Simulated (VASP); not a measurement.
## Pd: single point with PBE

Crystal: Pd.

```
Pd
1.0
     0.00000    1.97589    1.97589
     1.97589    0.00000    1.97589
     1.97589    1.97589    0.00000
Pd
1
Cartesian
  0.0000 0.0000 0.0000
```

- Program: VASP 6.6.1
- Task: single point
- Functional: PBE
- Potentials or basis: VASP PAW PBE potentials, release 64 (Pd)
- Cutoff: 500 eV
- k mesh: 8 × 8 × 8
- Occupations: gaussian, width 0.1 eV
- Spin: no spin polarisation

```yaml
Pressure: -0.6 GPa
Band_gap_on_the_k_mesh: zero (bands 5 and 6 overlap by 1.48 eV)
```

Levels at points of the mesh, in eV from the Fermi level:
```tsv
k point	band 3	band 4	band 5	band 6	band 7	band 8
(0.00, 0.00, 0.00)	-2.70	-2.70	-1.21	-1.21	17.07	21.58
(0.50, 0.00, 0.00)	-2.75	-0.09	-0.09	1.02	6.90	16.40
(0.50, 0.50, 0.00)	-0.12	0.21	0.21	3.26	10.23	12.87
```

Wall time 3.1 s on 1 thread of Intel Xeon 8481C, with other jobs on the host, peak memory 0.12 GiB.
